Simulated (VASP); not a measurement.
# Te (P3_121) in VASP: elastic constants with LDA

Aim: the elastic constants of Te with LDA.

Everything below comes from runs of VASP 6.6.1. Logs are shortened: lines on timing, memory, paths and dates and some standing lists are left out, and cuts for length are marked.

## Step 1: The cell of the first run

It takes space group P3_121 (No. 152, trigonal). The conventional cell has a = 4.454 Å, b = 4.454 Å, c = 5.924 Å, α = 90.00°, β = 90.00°, γ = 120.00°. Te (site symmetry 2) has 6 Te at 2.86 to 3.47 Å within 3.8 Å.

## Step 2: Elastic constants, LDA

Input file INCAR:

```
ALGO = Normal
EDIFF = 1E-8
ENCUT = 600
IBRION = 6
ISIF = 3
ISMEAR = 0
LASPH = True
LCHARG = True
LREAL = False
LWAVE = False
NBANDS = 16
NELM = 60
NFREE = 2
NSW = 1
POTIM = 0.015
PREC = Accurate
SIGMA = 0.01
```

Input file KPOINTS:

```
k-points
0
Gamma
  5 5 4
```

Input file POSCAR:

```
Te
1.0
    4.4540000000      0.0000000000      0.0000000000
   -2.2270000000      3.8572771485      0.0000000000
    0.0000000000      0.0000000000      5.9240000000
Te
3
Direct
    0.7310000000      0.7310000000      0.0000000000
    0.0000000000      0.2690000000      0.6666666667
    0.2690000000      0.0000000000      0.3333333333
```

Potentials or basis: VASP PAW LDA potentials, release 64 (Te).

The run is started by

```bash
$ cat potpaw_LDA.64/Te/POTCAR > POTCAR
$ mpirun -np 1 vasp_std > vasp.out
```

OUTCAR:

```text
EDIFF = 1E-8
   ENCUT = 600
   IBRION = 6
   ISIF = 3
   ISMEAR = 0
   LASPH = True
   LREAL = False
   NELM = 60
   NFREE = 2
   NSW = 1
   POTIM = 0.015
   PREC = Accurate

 ion  position               nearest neighbor table
   1  0.731  0.731  0.000-   3 2.86   2 2.86   3 3.47   2 3.47   2 3.47   3 3.47
   2  0.000  0.269  0.667-   1 2.86   3 2.86   1 3.47   1 3.47   3 3.47   3 3.47
   3  0.269  0.000  0.333-   1 2.86   2 2.86   1 3.47   1 3.47   2 3.47   2 3.47

  LATTYP: Found a hexagonal cell.
 ALAT       =     4.4540000000
 C/A-ratio  =     1.3300404131

  Lattice vectors:

 A1 = (   4.4540000000,   0.0000000000,   0.0000000000)
 A2 = (  -2.2270000000,   3.8572771485,   0.0000000000)
 A3 = (   0.0000000000,   0.0000000000,   5.9240000000)

Analysis of symmetry for initial positions (statically):
=====================================================================
 Subroutine PRICEL returns:
 Original cell was already a primitive cell.

 Routine SETGRP: Setting up the symmetry group for a
 hexagonal supercell.

 Subroutine GETGRP returns: Found  6 space group operations
 (whereof  2 operations were pure point group operations)
 out of a pool of 24 trial point group operations.

The static configuration has the point symmetry C_2 .
 The point group associated with its full space group is D_3 .

Analysis of symmetry for dynamics (positions and initial velocities):
=====================================================================
 Subroutine PRICEL returns:
 Original cell was already a primitive cell.

 Routine SETGRP: Setting up the symmetry group for a
 hexagonal supercell.

 Subroutine GETGRP returns: Found  6 space group operations
 (whereof  2 operations were pure point group operations)
 out of a pool of 24 trial point group operations.

The dynamic configuration has the point symmetry C_2 .
 The point group associated with its full space group is D_3 .

 Subroutine INISYM returns: Found  6 space group operations
 (whereof  2 operations are pure point group operations),
 and found     1 'primitive' translations

----------------------------------------------------------------------------------------

                                     Primitive cell

  volume of cell :     101.7762

  direct lattice vectors                    reciprocal lattice vectors
     4.454000000  0.000000000  0.000000000     0.224517288  0.129625117  0.000000000
    -2.227000000  3.857277149  0.000000000     0.000000000  0.259250233  0.000000000
     0.000000000  0.000000000  5.924000000     0.000000000  0.000000000  0.168804862

  length of vectors
     4.454000000  4.454000000  5.924000000     0.259250233  0.259250233  0.168804862

  position of ions in fractional coordinates (direct lattice)
     0.731000000  0.731000000  0.000000000
     0.000000000  0.269000000  0.666666667
     0.269000000  0.000000000  0.333333333

  ion indices of the primitive-cell ions
   primitive index   ion index
                 1           1
                 2           2
                 3           3

----------------------------------------------------------------------------------------

 KPOINTS: k-points

[... 100 lines left out ...]

 number of electron      17.9999999 magnetization

 Free energy of the ion-electron system (eV)
  ---------------------------------------------------
  ext. energy  EPLUGINS =         0.00000000
  ---------------------------------------------------
  free energy    TOTEN  =       -11.34274760 eV

  energy without entropy =      -11.34274760  energy(sigma->0) =      -11.34274760

------------------------ aborting loop because EDIFF is reached ----------------------------------------

  FORCE on cell =-STRESS in cart. coord.  units (eV):
  Direction    XX          YY          ZZ          XY          YZ          ZX
  --------------------------------------------------------------------------------------
  -------------------------------------------------------------------------------------
  Total       -1.1753285     -1.1753285     -1.1030862      0.0000000      0.0000000     -0.0000000
  in kB      -18.5022165    -18.5022165    -17.3649652      0.0000000      0.0000000     -0.0000000
  external PRESSURE =     -18.1231327 kB  Pullay stress =       0.0000000 kB
[... 92 lines left out ...]
  FREE ENERGIE OF THE ION-ELECTRON SYSTEM (eV)
  ---------------------------------------------------
  free  energy   TOTEN  =       -11.3561146119 eV

  energy  without entropy=      -11.3561146119  energy(sigma->0) =      -11.35611461

[... ionic steps 4 to 14 ...]

--------------------------------------- Ionic step       15  -------------------------------------------

 number of electron      17.9999999 magnetization

------------------------ aborting loop because EDIFF is reached ----------------------------------------
[... 69 lines left out ...]
--------------------------------------- Ionic step       17  -------------------------------------------

 number of electron      17.9999999 magnetization

 Free energy of the ion-electron system (eV)
  ---------------------------------------------------
  ext. energy  EPLUGINS =         0.00000000
  ---------------------------------------------------
  free energy    TOTEN  =       -11.34216268 eV

  energy without entropy =      -11.34216268  energy(sigma->0) =      -11.34216268

 E-fermi :   5.8230     XC(G=0):  -9.3062

 val. band max:        5.7405424056   @ k =   0.4000   0.2000   0.5000
 cond. band min:       6.2072444456   @ k =   0.0000   0.0000   0.5000
 fundamental gap:      0.4667020400
 Fermi energy:         5.8230056235

 k-point     1 :       0.0000    0.0000    0.0000
  band No.  band energies     occupation
      1      -7.8410      2.00000
      2      -4.5714      2.00000
      3      -4.5311      2.00000
      4       2.7443      2.00000
      5       3.0450      2.00000
      6       3.0470      2.00000
[... 433 lines left out ...]
      3      -4.6107      2.00000
      4       1.1501      2.00000
      5       1.3224      2.00000
      6       2.4221      2.00000
[... 8 lines left out ...]
     15      12.6127      0.00000
     16      14.2601      0.00000

 [... further k-points ...]
[... 5 lines left out ...]
  --------------------------------------------------------------------------------------
  -------------------------------------------------------------------------------------
  Total       -1.2089027     -1.1382815     -1.1007228     -0.0198594     -0.0807681     -0.0459222
  in kB      -19.0307464    -17.9190152    -17.3277610     -0.3126295     -1.2714642     -0.7229143
  external PRESSURE =     -18.0925075 kB  Pullay stress =       0.0000000 kB
[... 18 lines left out ...]
  FREE ENERGIE OF THE ION-ELECTRON SYSTEM (eV)
  ---------------------------------------------------
  free  energy   TOTEN  =       -11.3421626782 eV

  energy  without entropy=      -11.3421626782  energy(sigma->0) =      -11.34216268

 INTERNAL STRAIN TENSORS FROM STRAINED CELLS
 ============================================

 INTERNAL STRAIN TENSOR FOR ION    1 for displacements in x,y,z  (eV/Angst):
          X           Y           Z          XY          YZ          ZX
  --------------------------------------------------------------------------------
  x     3.66649     1.08952     2.93236     2.27503     1.58894     2.75659
  y     1.87589     6.35682     5.07899     1.28230    -2.76517     1.59237
  z     2.34094    -2.34031     0.00000     1.34354     5.36397     3.12932

 INTERNAL STRAIN TENSORS FROM DISPLACED ATOMS
 ============================================

 INTERNAL STRAIN TENSOR FOR ION    1 for displacements in x,y,z  (eV/Angst):
          X           Y           Z          XY          YZ          ZX
  --------------------------------------------------------------------------------
  x     3.63162     1.07941     2.93167     2.20957     1.59513     2.75926
  y     1.87031     6.28944     5.07780     1.27528    -2.75926     1.59099
  z     2.33772    -2.33772     0.00000     1.34968     5.36464     3.09728

 INTERNAL STRAIN TENSOR FOR ION    3 for displacements in x,y,z  (eV/Angst):
          X           Y           Z          XY          YZ          ZX
  --------------------------------------------------------------------------------
  x    -7.26201    -2.16005    -5.86334     0.00000    -3.18406     0.00000
  y     0.00000     0.00000     0.00000    -2.55179     0.00000    -3.18819
  z     0.00000     0.00000     0.00000    -2.69937    -0.00000    -6.19456

 Eigenvectors and eigenvalues of the dynamical matrix
 ----------------------------------------------------

   1 f  =    4.011301 THz    25.203749 2PiTHz  133.802606 cm-1    16.589401 meV
             X         Y         Z           dx          dy          dz
      1.627937  2.819670  0.000000    -0.177455   -0.089163   -0.421263
     -0.599063  1.037608  3.949333     0.165922   -0.109144   -0.344120
      1.198126  0.000000  1.974667     0.011538    0.198219    0.765383
[... 43 lines left out ...]
   9 f/i=    0.000625 THz     0.003926 2PiTHz    0.020843 cm-1     0.002584 meV
             X         Y         Z           dx          dy          dz
      1.627937  2.819670  0.000000     0.032691   -0.576369   -0.000015
     -0.599063  1.037608  3.949333     0.032454   -0.576356   -0.000012
      1.198126  0.000000  1.974667     0.032561   -0.576568    0.000027

--------------------------------------------------------------------------------------------------------

 ELASTIC MODULI CONTR FROM IONIC RELAXATION (kBar)
 Direction    XX          YY          ZZ          XY          YZ          ZX
 --------------------------------------------------------------------------------
 XX        -256.7270    -90.7713   -216.2479     -0.0000   -114.8177      0.0000
 YY         -90.7713   -256.7270   -216.2479      0.0000    114.8177      0.0000
 ZZ        -216.2479   -216.2479   -269.1418      0.0000      0.0000      0.0000
 XY           0.0000      0.0000      0.0000    -82.9778      0.0000   -114.8177
 YZ        -114.8177    114.8177      0.0000     -0.0000   -183.8134      0.0000
 ZX           0.0000      0.0000      0.0000   -114.8177      0.0000   -183.8134
 --------------------------------------------------------------------------------

 TOTAL ELASTIC MODULI (kBar)
 Direction    XX          YY          ZZ          XY          YZ          ZX
 --------------------------------------------------------------------------------
 XX         340.7514     92.9255    234.5731     -0.0000    111.1705      0.0000
 YY          92.9255    340.7514    234.5731      0.0000   -111.1705      0.0000
 ZZ         234.5731    234.5731    703.5858      0.0000      0.0000      0.0000
 XY           0.0000      0.0000      0.0000    123.9129      0.0000    111.1705
 YZ         111.1705   -111.1705      0.0000     -0.0000    321.8509      0.0000
 ZX           0.0000      0.0000      0.0000    111.1705      0.0000    321.8509
 --------------------------------------------------------------------------------
```

Run time: 6.7 min. Hardware: 1 thread of Intel Xeon Platinum 8488C (Sapphire Rapids), shared host; peak memory 0.32 GiB.

Results:

* Voigt bulk modulus: 26 GPa
* Highest phonon frequency at Γ: 134 cm⁻¹

Phonon frequencies in cm⁻¹ (negative: imaginary):
```csv
q point,frequencies
"(0.000, 0.000, 0.000)",0 0 0 83 84 84 113 134 134
```

Elastic tensor in Voigt notation (GPa, in the Cartesian axes of the cell as first typed):
```
 32   7  22  11   0   0
  7  32  22 -11   0   0
 22  22  69   0   0   0
 11 -11   0  32   0   0
  0   0   0   0  32  11
  0   0   0   0  11  12
```

Clamped-ion elastic tensor (GPa):
```
 58  17  43  23   0   0
 17  58  43 -23   0   0
 43  43  95   0   0   0
 23 -23   0  51   0   0
  0   0   0   0  51  23
  0   0   0   0  23  21
```

Note on the elastic constants: the cell is under a tension of 1.8 GPa (a pressure of −1.8 GPa), the mean of the first three numbers on the first "in kB" line of OUTCAR. With IBRION = 6, VASP's tables follow a convention in which the nine constants of the upper-left block (C11, C12, …, C33) lack the cell's pressure, while stability, moduli and sound speeds follow from the slopes of stress against strain, which include it. So 1.8 GPa was taken from those nine, and the others, such as C44, are unchanged. That makes C11 32 GPa in place of 34, and the Voigt bulk modulus 26 GPa in place of 28. The table in the OUTCAR excerpt is as VASP printed it.

Caveat: the cell is under stress, which shifts elastic constants; spin-orbit coupling is left out, which moves the levels of the heavy elements.
